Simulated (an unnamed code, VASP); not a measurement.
One calculation of FeS2, two programs

Contents of INCAR:

```
ALGO = Normal
EDIFF = 1E-6
ENCUT = 600
GGA = PE
GGA_COMPAT = F
ISIF = 2
ISMEAR = 0
LASPH = T
LCHARG = F
LREAL = F
LWAVE = F
NBANDS = 29
NELM = 120
PREC = Accurate
SIGMA = 0.01
```

Contents of KPOINTS:

```
k-points
0
Gamma
  6 4 6
```

Contents of POSCAR:

```
FeS2
1.0
    4.4389627545      0.0000000000      0.0000000000
    0.0000000000      5.4095540512      0.0000000000
    0.0000000000      0.0000000000      3.3895163770
Fe S
2 4
Direct
    0.5000000000      0.5000000000      0.5000000000
    0.0000000000      0.0000000000      0.0000000000
    0.2937551967      0.8751795101      0.5000000000
    0.7062448033      0.1248204899      0.5000000000
    0.2062448033      0.3751795101      0.0000000000
    0.7937551967      0.6248204899      0.0000000000
```

Input for the unnamed code:

```yaml
crystal:
  lattice:
    - [4.4389627545, 0.0, 0.0]
    - [0.0, 5.4095540512, 0.0]
    - [0.0, 0.0, 3.389516377]
  atoms:
    - { symbol: Fe, position: [0.5, 0.5, 0.5] }
    - { symbol: Fe, position: [0.0, 0.0, 0.0] }
    - { symbol: S, position: [0.2937551967, 0.8751795101, 0.5] }
    - { symbol: S, position: [0.7062448033, 0.1248204899, 0.5] }
    - { symbol: S, position: [0.2062448033, 0.3751795101, 0.0] }
    - { symbol: S, position: [0.7937551967, 0.6248204899, 0.0] }
kpoints:
  mp_grid: { grid: [6, 4, 6] }
hamiltonian:
  xc: pbe
scf:
  occupations: { method: fixed }
  n_extra_bands: 5
output:
  forces: true
  stress: true
  eigenvalues: true
```

Alike in both runs: task single point; functional PBE; k mesh 6 × 4 × 6; no spin polarisation.

```csv
,VASP,unnamed code
version,VASP 6.6.1,unnamed code
potentials or method,"VASP PAW PBE potentials, release 64 (Fe, S)","plane waves, PAW"
plane-wave cutoff (eV),600,420
occupations,"gaussian, width 0.01 eV",fixed
valence electrons in the cell,40,56
```

|  | VASP | unnamed code | unnamed code less VASP |
| --- | --- | --- | --- |
| gap on the k mesh at the Fermi level (eV) | 0.89 | 0.91 | +0.023 |
| pressure (GPa) | 0.1 | 0.0 | -0.13 |
| traceless stress, the component that is largest in VASP (GPa) | -0.14 | 0.00 | +0.137 |
| rms of the force components (eV/Å) | 0.030 | 0.001 | -0.0293 |

Atom by atom the forces differ by 0.030 eV/Å (rms over components). VASP's potentials hold 40 valence electrons a cell and the unnamed code's 56, so a difference there can come from the potentials and not from the codes.

How long it took:

|  | unnamed code | VASP |
| --- | --- | --- |
| wall time | 4.6 s | not given |
| run on | 2 threads | 1 core |
| processor | Arm Neoverse V1 | Intel Xeon 6975P-C (Granite Rapids) |
| launch command | `dft run input.yaml --threads 2 --pin off --max-ram 3686MiB --backend cpu --events-out ev --progress --plain --runs-dir out` | `mpirun -np 1 vasp_std > vasp.out` |

Each run was timed once on a host shared with other jobs, which can slow it. A run may also have computed things that aren't shown. The unnamed code was a development build. These times show the scale of the cost.
